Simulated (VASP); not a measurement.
# Ti (Fm-3m) in VASP: notebook, part 2 of 2

VASP 6.6.1. The steps go on from the part before.

**3. Relaxation of cell and atoms, LDA, target pressure 2.1 GPa, at which the enthalpy is minimised**

INCAR

```
SYSTEM = Ti
ALGO     = Normal         ! electronic algorithm
EDIFF    = 1E-7           ! SCF threshold, eV
EDIFFG   = -0.005         ! ionic threshold
ENCUT    = 500            ! plane-wave cutoff, eV
GGA_COMPAT= .FALSE.      
IBRION   = 2              ! ionic algorithm
ISIF     = 3              ! what is computed and relaxed
ISMEAR   = -1             ! smearing method
LASPH    = .TRUE.         ! aspherical terms in the spheres
LCHARG   = .FALSE.        ! write CHGCAR
LREAL    = .FALSE.        ! projectors in reciprocal space
LWAVE    = .FALSE.        ! write WAVECAR
NELM     = 120            ! most SCF steps
NELMIN   = 4            
NSW      = 60             ! ionic steps
PREC     = Accurate       ! precision mode
PSTRESS  = 21.0         
SIGMA    = 0.1            ! smearing width, eV
```

KPOINTS

```
k-points
0
G
  17 17 17
  0 0 0
```

POSCAR

```
Ti
1.0
    0.0000000000      1.9909517794      1.9909517794
    1.9909517794      0.0000000000      1.9909517794
    1.9909517794      1.9909517794      0.0000000000
Ti
1
Direct
    0.0000000000      0.0000000000      0.0000000000
```

Potentials or basis: VASP PAW LDA potentials, release 64 (Ti_sv).

Command:

```
$ cat potpaw_LDA.64/Ti_sv/POTCAR > POTCAR
$ mpirun -np 1 vasp_std > vasp.out
```

It took 42 s on 1 thread of Intel Xeon (Emerald Rapids), shared host; peak memory 0.15 GiB.

It converged, with:

```
Free energy                                                : -8.5235 eV
Relaxed volume                                             : 15.76 Å³/atom
Relaxed cell                                               : a = 2.814 Å, b = 2.814 Å, c = 2.814 Å, α = 60.00°, β = 60.00°, γ = 60.00°
Space group after relaxing (to 0.1 Å)                      : Fm-3m (No. 225)
Energy change on relaxing (the run minimises the enthalpy) : +0.3 meV/atom
Ionic steps                                                : 3
Pressure after relaxing                                    : 2.1 GPa
Band gap on the k mesh                                     : zero (bands 6 and 7 overlap by 1.40 eV)
```

The path:
| step | energy change (eV) | largest force (eV/Å) | pressure (GPa) | volume (Å³) |
| --- | --- | --- | --- | --- |
| 1 | 0.0000 | 0.0000 | 1.88 | 15.78 |
| 2 | 0.0007 | 0.0000 | 2.29 | 15.73 |
| 3 | 0.0003 | 0.0000 | 2.10 | 15.76 |

Final structure:
```cif
data_structure
_symmetry_space_group_name_H-M 'P 1'
_symmetry_Int_Tables_number 1
_cell_length_a 2.8141
_cell_length_b 2.8141
_cell_length_c 2.8141
_cell_angle_alpha 60.000
_cell_angle_beta 60.000
_cell_angle_gamma 60.000
_cell_volume 15.76
loop_
_atom_site_label
_atom_site_type_symbol
_atom_site_fract_x
_atom_site_fract_y
_atom_site_fract_z
_atom_site_occupancy
Ti1 Ti 0.00000 0.00000 0.00000 1
```

Levels at points of the mesh, in eV from the Fermi level:
```
           k point  band 3  band 4  band 5  band 6  band 7  band 8  band 9  band 10
(0.00, 0.00, 0.00)  -31.97  -31.97   -6.23    0.89    0.89    0.89    2.73     2.73
```

Caveat: the cell is relaxed towards a set pressure, so the run minimises the enthalpy, not the energy.

**4. Single point, LDA**

INCAR

```
PREC = Accurate
ENCUT = 500
EDIFF = 1E-6
ISMEAR = -1
SIGMA = 0.1
LREAL = False
LASPH = True
NELM = 120
ALGO = Normal
ISIF = 2
LWAVE = False
LCHARG = False
NBANDS = 12
GGA_COMPAT = False
```

KPOINTS

```
Automatic mesh
0
Gamma
  17 17 17
```

POSCAR

```
Ti
1.0
    0.0000000000      1.9912294495      1.9912294495
    1.9912294495      0.0000000000      1.9912294495
    1.9912294495      1.9912294495      0.0000000000
Ti
1
Direct
    0.0000000000      0.0000000000      0.0000000000
```

Potentials or basis: VASP PAW LDA potentials, release 64 (Ti_sv).

Command:

```
$ cat potpaw_LDA.64/Ti_sv/POTCAR > POTCAR
$ mpirun -np 1 vasp_std > vasp.out
```

OUTCAR:

```text
PREC = Accurate
   ENCUT = 500
   EDIFF = 1E-6
   ISMEAR = -1
   LREAL = False
   LASPH = True
   NELM = 120
   ISIF = 2

 ion  position               nearest neighbor table
   1  0.000  0.000  0.000-

  LATTYP: Found a face centered cubic cell.
 ALAT       =     3.9824588990

  Lattice vectors:

 A1 = (   0.0000000000,   1.9912294495,   1.9912294495)
 A2 = (   1.9912294495,   0.0000000000,   1.9912294495)
 A3 = (   1.9912294495,   1.9912294495,   0.0000000000)

Analysis of symmetry for initial positions (statically):
=====================================================================
 Subroutine PRICEL returns:
 Original cell was already a primitive cell.

 Routine SETGRP: Setting up the symmetry group for a
 face centered cubic supercell.

 Subroutine GETGRP returns: Found 48 space group operations
 (whereof 48 operations were pure point group operations)
 out of a pool of 48 trial point group operations.

The static configuration has the point symmetry O_h .

Analysis of symmetry for dynamics (positions and initial velocities):
=====================================================================
 Subroutine PRICEL returns:
[... 167 lines left out ...]
      4     -22.9318      2.00000
      5       2.8110      2.00000
      6       9.9335      0.00026
      7       9.9335      0.00026
      8       9.9335      0.00026
      9      11.7662      0.00000
     10      11.7662      0.00000
     11      24.9075      0.00000
     12      29.7754      0.00000
[... 331 lines left out ...]
 k-point    24 :      -0.1176    0.0588    0.0000
  band No.  band energies     occupation
      1     -46.7987      2.00000
      2     -23.1159      2.00000
      3     -22.9776      2.00000
      4     -22.9461      2.00000
      5       3.5623      2.00000
      6       9.4851      0.02303
      7      10.1798      0.00002
      8      10.1899      0.00002
      9      11.4600      0.00000
     10      11.8072      0.00000
     11      25.4141      0.00000
     12      26.6144      0.00000

 [... further k-points ...]

------------------------ aborting loop because EDIFF is reached ----------------------------------------

  FORCE on cell =-STRESS in cart. coord.  units (eV):
  Direction    XX          YY          ZZ          XY          YZ          ZX
  --------------------------------------------------------------------------------------
  -------------------------------------------------------------------------------------
  Total        0.1829190      0.1829190      0.1829190     -0.0000000     -0.0000000      0.0000000
  in kB       18.5598932     18.5598932     18.5598932     -0.0000000     -0.0000000      0.0000000
  external PRESSURE =      18.5598932 kB  Pullay stress =       0.0000000 kB

 VOLUME and BASIS-vectors are now :
 -----------------------------------------------------------------------------
  energy-cutoff  :      500.00
  volume of cell :       15.79
      direct lattice vectors                 reciprocal lattice vectors
     0.000000000  1.991229450  1.991229450    -0.251101148  0.251101148  0.251101148
     1.991229450  0.000000000  1.991229450     0.251101148 -0.251101148  0.251101148
     1.991229450  1.991229450  0.000000000     0.251101148  0.251101148 -0.251101148

 POSITION                                       TOTAL-FORCE (eV/Angst)
 -----------------------------------------------------------------------------------
      0.00000      0.00000      0.00000         0.000000      0.000000      0.000000
 -----------------------------------------------------------------------------------
    total drift:                               -0.000000      0.000000      0.000000

  FREE ENERGIE OF THE ION-ELECTRON SYSTEM (eV)
  ---------------------------------------------------
  free  energy   TOTEN  =        -8.5239414174 eV

  energy  without entropy=       -8.4728894681  energy(sigma->0) =       -8.49841544
```

OSZICAR:

```text
N       E                     dE             d eps       ncg     rms          rms(c)
DAV:   1     0.835693394392E+02    0.83569E+02   -0.64208E+03  3968   0.119E+03
DAV:   2    -0.539064680349E+01   -0.88960E+02   -0.86455E+02  4020   0.292E+02
DAV:   3    -0.933543657513E+01   -0.39448E+01   -0.39008E+01  5496   0.630E+01
DAV:   4    -0.941741630274E+01   -0.81980E-01   -0.81919E-01  4492   0.805E+00
DAV:   5    -0.941936061912E+01   -0.19443E-02   -0.19443E-02  4692   0.107E+00    0.895E+00
DAV:   6    -0.852712044040E+01    0.89224E+00   -0.18319E+00  4316   0.200E+01    0.248E+00
DAV:   7    -0.851378999384E+01    0.13330E-01   -0.10099E-01  4884   0.348E+00    0.134E+00
DAV:   8    -0.852367146666E+01   -0.98815E-02   -0.44303E-02  4088   0.264E+00    0.156E-01
DAV:   9    -0.852388361594E+01   -0.21215E-03   -0.31999E-03  4924   0.642E-01    0.865E-02
DAV:  10    -0.852395618539E+01   -0.72569E-04   -0.30034E-04  4216   0.198E-01    0.157E-02
DAV:  11    -0.852394225615E+01    0.13929E-04   -0.20874E-05  4776   0.583E-02    0.968E-03
DAV:  12    -0.852394141737E+01    0.83877E-06   -0.15596E-06  3812   0.153E-02
   1 F= -.85239414E+01 E0= -.84984154E+01  d E =-.510519E-01
```

It took 20 s on 1 thread of Intel Xeon 8481C, shared host; peak memory 0.15 GiB.

What came out:

| Quantity | Value |
| --- | --- |
| Free energy | -8.5239 eV |
| Pressure | 1.9 GPa |
| Band gap on the k mesh | zero (bands 6 and 7 overlap by 1.40 eV) |
